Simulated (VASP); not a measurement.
Input of a VASP 6.6.1 run:

INCAR

```
SYSTEM = AlP
ALGO = Normal ; DIPOL = 0.5 0.5 0.374
EDIFF = 1E-6 ; ENCUT = 400
GGA = PE ; GGA_COMPAT = .False.
IDIPOL = 3 ; ISIF = 2
ISMEAR = 0 ; IVDW = 12
LASPH = .True. ; LCHARG = .False.
LDIPOL = .True. ; LREAL = .False.
LWAVE = .False. ; NBANDS = 16
NELM = 120 ; NELMDL = -8
PREC = Accurate ; SIGMA = 0.05
```

KPOINTS

```
k-points
0
Gamma
  9 9 1
  0 0 0
```

Contents of POSCAR:

```
AlP
1.0
    3.9263056458      0.0000000000      0.0000000000
   -1.9631528229      3.4002804323      0.0000000000
    0.0000000000      0.0000000000     17.5175017991
Al P
2 2
Direct
    0.3333333333      0.6666666667      0.2573854966
    0.5000000000      1.3333333333      0.4919366870
    0.6666666667      0.3333333333      0.2568859448
    0.1666666667      1.6666666667      0.4914371352
```

Potentials or basis: VASP PAW PBE potentials, release 64 (Al, P).

Command:

```sh
$ cat potpaw_PBE.64/Al/POTCAR potpaw_PBE.64/P/POTCAR > POTCAR
$ mpirun -np 1 vasp_std > vasp.out
```

Task: What does it give for the band gap on the k mesh?

Result: 2.07 eV (least direct gap 2.09 eV).

Task: Estimate the largest force.

Result: 0.162 eV/Å.

Forces in eV/Å, atoms in the order of the input:
```
Al  -0.008  0.009  0.162
Al   0.008 -0.009 -0.162
P   -0.056 -0.020  0.031
P    0.057  0.019 -0.031
```

Caveat: the cell differs from its parent crystal (layers slid over each other).

The PBE+D3(BJ) single point behind this (4 atoms in its input) needed 3 min (wall time) on one MPI rank of Intel Xeon 8481C. The host was shared, so the time is rough.
